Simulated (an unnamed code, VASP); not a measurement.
Two plane-wave programs on Ti

Contents of POSCAR:

```
Ti
1.0
    4.4766612770      0.0000000000      0.0000000000
   -2.2383306385      3.8769023901      0.0000000000
    0.0000000000      0.0000000000      2.7680716703
Ti
3
Direct
    0.0000000000      0.0000000000      0.0000000000
    0.3333333333      0.6666666667      0.5000000000
    0.6666666667      0.3333333333      0.5000000000
```

The input INCAR.step1:

```
SYSTEM = Ti
  PREC = Accurate
  ENCUT = 520
  ISMEAR = 0
  SIGMA = 0.1
  LREAL = .False.
  LASPH = .True.
  NELM = 60
  NBANDS = 25
  GGA = PE
  ALGO = Normal
  EDIFF = 1E-4
  LWAVE = .True.
  LCHARG = .False.
```

File INCAR.step2:

```
SYSTEM = Ti
  PREC = Accurate
  ENCUT = 520
  EDIFF = 1E-7
  ISMEAR = 0
  SIGMA = 0.1
  LREAL = .False.
  LASPH = .True.
  NELM = 60
  ALGO = Normal
  ISIF = 2
  LWAVE = .False.
  LCHARG = .True.
  METAGGA = R2SCAN
  LMIXTAU = .True.
  LELF = .True.
  LVHAR = .True.
  NBANDS = 25
  ISTART = 1
```

KPOINTS

```
Automatic mesh
0
Gamma
  12 12 18
  0 0 0
```

Input for the unnamed code:

```yaml
crystal:
  lattice:
    - [4.476661277, 0.0, 0.0]
    - [-2.2383306385, 3.8769023901, 0.0]
    - [0.0, 0.0, 2.7680716703]
  atoms:
    - { symbol: Ti, position: [0.0, 0.0, 0.0] }
    - { symbol: Ti, position: [0.3333333333, 0.6666666667, 0.5] }
    - { symbol: Ti, position: [0.6666666667, 0.3333333333, 0.5] }
basis:
  ecutwfc: 500
kpoints:
  mp_grid: { grid: [12, 12, 18] }
hamiltonian:
  xc: r2scan
scf:
  occupations: { method: gaussian, width: 0.1 }
output:
  forces: true
  stress: true
  eigenvalues: true
```

Change from the starting cell: equal strain along all axes, cell held, atoms relaxed: -2.0 %.

Alike in both runs: task single point; functional r2SCAN; k mesh 12 × 12 × 18; occupations gaussian, width 0.1 eV; no spin polarisation.

|  | VASP | unnamed code |
| --- | --- | --- |
| version | VASP 6.6.1 | unnamed code |
| potentials or method | VASP PAW PBE potentials, release 64 (Ti_sv) | scalar-relativistic, plane waves, PAW |
| plane-wave cutoff (eV) | 520 | 500 |
| valence electrons in the cell | 36 | 36 |

```csv
,VASP,unnamed code,unnamed code less VASP
gap on the k mesh at the Fermi level (eV),none,none,-
pressure (GPa),8.5,8.0,-0.53
"traceless stress, the component that is largest in VASP (GPa)",0.43,0.48,+0.051
```

VASP's potentials were made for PBE, not for r2SCAN. A gap of «none» marks a metal or a gap that the smearing closes.

How long it took:

|  | unnamed code | VASP |
| --- | --- | --- |
| wall time | 50 s | not given |
| run on | 1 thread | 1 core |
| processor | Intel Xeon at 2.5 GHz (Skylake/Cascade Lake) | Intel Xeon 8259CL |
| launch command | `dft run input.yaml --threads 1 --pin off --max-ram 2560MiB --backend cpu --events-out ev --progress --plain --runs-dir out` | `mpirun -np 1 vasp_std > vasp.out` |

Each time is that of a single run on a shared host, so it is rough. A run may also have computed things that aren't shown. The unnamed code was a development build.
